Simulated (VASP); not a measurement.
# Co (Im-3m) in VASP: further runs, part 2 of 2

VASP 6.6.1.

## (3) Single point, RPBE (volume scaled by 1.08)

INCAR

```
PREC = Accurate
ENCUT = 520
EDIFF = 1E-6
ISMEAR = -1
SIGMA = 0.1
LREAL = F
LASPH = T
NELM = 100
ALGO = Normal
ISIF = 2
LWAVE = F
LCHARG = F
GGA = RP
NBANDS = 10
```

KPOINTS

```
Automatic mesh
0
Gamma
  18 18 18
```

POSCAR

```
Co
1.0
   -1.4306122386      1.4306122386      1.4306122386
    1.4306122386     -1.4306122386      1.4306122386
    1.4306122386      1.4306122386     -1.4306122386
Co
1
Direct
    0.0000000000      0.0000000000      0.0000000000
```

Potentials or basis: VASP PAW PBE potentials, release 64 (Co).

Started as:

```
cat potpaw_PBE.64/Co/POTCAR > POTCAR
mpirun -np 1 vasp_std > vasp.out
```

OUTCAR:

```text
PREC = Accurate
   ENCUT = 520
   EDIFF = 1E-6
   ISMEAR = -1
   LREAL = F
   LASPH = T
   NELM = 100
   ISIF = 2
   GGA = RP

 ion  position               nearest neighbor table
   1  0.000  0.000  0.000-

  LATTYP: Found a body centered cubic cell.
 ALAT       =     2.8612244772

  Lattice vectors:

 A1 = (  -1.4306122386,   1.4306122386,   1.4306122386)
 A2 = (   1.4306122386,  -1.4306122386,   1.4306122386)
 A3 = (   1.4306122386,   1.4306122386,  -1.4306122386)

Analysis of symmetry for initial positions (statically):
=====================================================================
 Subroutine PRICEL returns:
 Original cell was already a primitive cell.

 Routine SETGRP: Setting up the symmetry group for a
 body centered cubic supercell.

 Subroutine GETGRP returns: Found 48 space group operations
 (whereof 48 operations were pure point group operations)
 out of a pool of 48 trial point group operations.

The static configuration has the point symmetry O_h .

Analysis of symmetry for dynamics (positions and initial velocities):
[... 163 lines left out ...]
 k-point     1 :       0.0000    0.0000    0.0000
  band No.  band energies     occupation
      1       0.8838      2.00000
      2       7.5573      2.00000
      3       7.5573      2.00000
      4       7.5573      2.00000
      5       8.8833      1.83722
      6       8.8833      1.83722
      7      34.1372      0.00000
      8      34.1372      0.00000
      9      34.1372      0.00000
     10      39.0363      0.00000
[... 287 lines left out ...]
 k-point    24 :       0.3889    0.1111    0.0000
  band No.  band energies     occupation
      1       5.2782      2.00000
      2       6.6531      2.00000
      3       8.0653      1.99995
      4       8.8135      1.91549
      5       9.2537      0.43470
      6      10.9287      0.00000
      7      16.8565      0.00000
      8      24.9891      0.00000
      9      28.1954      0.00000
     10      33.6739      0.00000

 [... further k-points ...]

------------------------ aborting loop because EDIFF is reached ----------------------------------------

  FORCE on cell =-STRESS in cart. coord.  units (eV):
  Direction    XX          YY          ZZ          XY          YZ          ZX
  --------------------------------------------------------------------------------------
  -------------------------------------------------------------------------------------
  Total       -1.0199661     -1.0199661     -1.0199661     -0.0000000      0.0000000      0.0000000
  in kB     -139.5309464   -139.5309464   -139.5309464     -0.0000000      0.0000000      0.0000000
  external PRESSURE =    -139.5309464 kB  Pullay stress =       0.0000000 kB

 VOLUME and BASIS-vectors are now :
 -----------------------------------------------------------------------------
  energy-cutoff  :      520.00
  volume of cell :       11.71
      direct lattice vectors                 reciprocal lattice vectors
    -1.430612239  1.430612239  1.430612239     0.000000000  0.349500715  0.349500715
     1.430612239 -1.430612239  1.430612239     0.349500715  0.000000000  0.349500715
     1.430612239  1.430612239 -1.430612239     0.349500715  0.349500715  0.000000000

 POSITION                                       TOTAL-FORCE (eV/Angst)
 -----------------------------------------------------------------------------------
      0.00000      0.00000      0.00000         0.000000      0.000000      0.000000
 -----------------------------------------------------------------------------------
    total drift:                                0.000000      0.000000      0.000000

  FREE ENERGIE OF THE ION-ELECTRON SYSTEM (eV)
  ---------------------------------------------------
  free  energy   TOTEN  =        -6.0676127297 eV

  energy  without entropy=       -5.9406133557  energy(sigma->0) =       -6.00411304
```

OSZICAR:

```text
N       E                     dE             d eps       ncg     rms          rms(c)
DAV:   1     0.231337719371E+02    0.23134E+02   -0.40644E+03  3956   0.104E+03
DAV:   2    -0.649750009851E+01   -0.29631E+02   -0.28509E+02  3964   0.151E+02
DAV:   3    -0.718090814718E+01   -0.68341E+00   -0.67609E+00  4372   0.288E+01
DAV:   4    -0.718930627114E+01   -0.83981E-02   -0.83949E-02  4628   0.284E+00
DAV:   5    -0.718952850850E+01   -0.22224E-03   -0.22223E-03  4554   0.409E-01    0.899E+00
DAV:   6    -0.633337011859E+01    0.85616E+00   -0.14484E+01  4236   0.544E+01    0.424E+00
DAV:   7    -0.608388884858E+01    0.24948E+00   -0.21329E+00  4260   0.195E+01    0.121E+00
DAV:   8    -0.606952868170E+01    0.14360E-01   -0.29750E-02  5846   0.188E+00    0.371E-01
DAV:   9    -0.606760818650E+01    0.19205E-02   -0.14122E-03  5408   0.286E-01    0.737E-02
DAV:  10    -0.606761464866E+01   -0.64622E-05   -0.10254E-05  5004   0.303E-02    0.314E-02
DAV:  11    -0.606761257169E+01    0.20770E-05   -0.32224E-07  2504   0.650E-03    0.191E-03
DAV:  12    -0.606761272969E+01   -0.15800E-06   -0.24192E-08  2056   0.235E-03
   1 F= -.60676127E+01 E0= -.60041130E+01  d E =-.126999E+00
```

stdout:

```text
POSCAR found type information on POSCAR Co
 POSCAR found :  1 types and       1 ions
 scaLAPACK will be used
 -----------------------------------------------------------------------------
|                                                                             |
|                                                                             |
|     You enforced a specific xc type in the INCAR file but a different       |
|     I HOPE YOU KNOW WHAT YOU ARE DOING!                                     |
|                                                                             |
 -----------------------------------------------------------------------------

 LDA part: xc-table for (Slater+PW92), standard interpolation
 POSCAR, INCAR and KPOINTS ok, starting setup
 FFT: planning ... GRIDC
 FFT: planning ... GRID_SOFT
 FFT: planning ... GRID
 WAVECAR not read
 entering main loop
```

It took 19 s on 1 thread of Intel Xeon Platinum 8259CL at 2.50GHz (Skylake/Cascade Lake), shared host; peak memory 0.14 GiB.

What came out:

| Property | Result |
| --- | --- |
| Free energy | -6.0676 eV |
| Pressure | -14.0 GPa |

Caveat: the PAW data sets were made with another functional, which shifts forces and pressure a little; the run has no spin polarisation. Spin polarisation is off, so any magnetic state and its effect on volume and gap are missing.

## (4) Single point, RPBE (volume scaled by 1.12)

INCAR

```
SYSTEM = Co
PREC = Accurate
ENCUT = 520
EDIFF = 1E-6
ISMEAR = -1
SIGMA = 0.1
LREAL = .FALSE.
LASPH = .TRUE.
NELM = 100
ALGO = Normal
ISIF = 2
LWAVE = .FALSE.
LCHARG = .FALSE.
GGA = RP
NBANDS = 10
```

KPOINTS

```
regular mesh
0
G
  18 18 18
  0 0 0
```

POSCAR

```
Co
1.0
   -1.4480604489      1.4480604489      1.4480604489
    1.4480604489     -1.4480604489      1.4480604489
    1.4480604489      1.4480604489     -1.4480604489
Co
1
Direct
    0.0000000000      0.0000000000      0.0000000000
```

Started as:

```
cat potpaw_PBE.64/Co/POTCAR > POTCAR
mpirun -np 1 vasp_std > vasp.out
```

It took 29 s on 1 thread of Intel Xeon Platinum 8259CL at 2.50GHz (Skylake/Cascade Lake), shared host; peak memory 0.14 GiB.

It converged, with:

| Quantity | Value |
| --- | --- |
| Free energy | -6.0232 eV |
| Pressure | -18.6 GPa |

Levels at points of the mesh, in eV from the Fermi level:
```csv
k point,band 1,band 2,band 3,band 4,band 5,band 6,band 7,band 8,band 9,band 10
"(0.00, 0.00, 0.00)",-8.02,-1.49,-1.49,-1.49,-0.23,-0.23,24.65,24.65,24.65,29.32
"(0.50, 0.00, 0.00)",-3.86,-2.40,-0.27,-0.08,0.52,0.71,6.61,17.95,19.04,22.50
"(0.50, 0.50, 0.50)",-3.48,-3.48,0.49,0.49,0.49,9.41,9.41,9.41,14.98,14.98
```

Caveat: the PAW data sets were made with another functional, which shifts forces and pressure a little; the run has no spin polarisation. Spin polarisation is off, so any magnetic state and its effect on volume and gap are missing.

## (5) Overview

| cell | gap on the mesh (eV) | pressure (GPa) |
| --- | --- | --- |
| a = 2.447 Å, angles 109.5°, 1 atom | none | -8.0 |
| a = 2.478 Å, angles 109.5°, 1 atom | none | -14.0 |
| a = 2.508 Å, angles 109.5°, 1 atom | none | -18.6 |

Alike in all rows: task single point; level RPBE; potentials or basis VASP PAW PBE potentials, release 64 (Co); no spin polarisation; k mesh 18 × 18 × 18; cutoff (eV) 520; smearing fermi-dirac 0.1 eV.

Caveats: the PAW data sets were made with another functional, which shifts forces and pressure a little; the run has no spin polarisation.

Absolute energies hang on the potentials; compare differences alone.
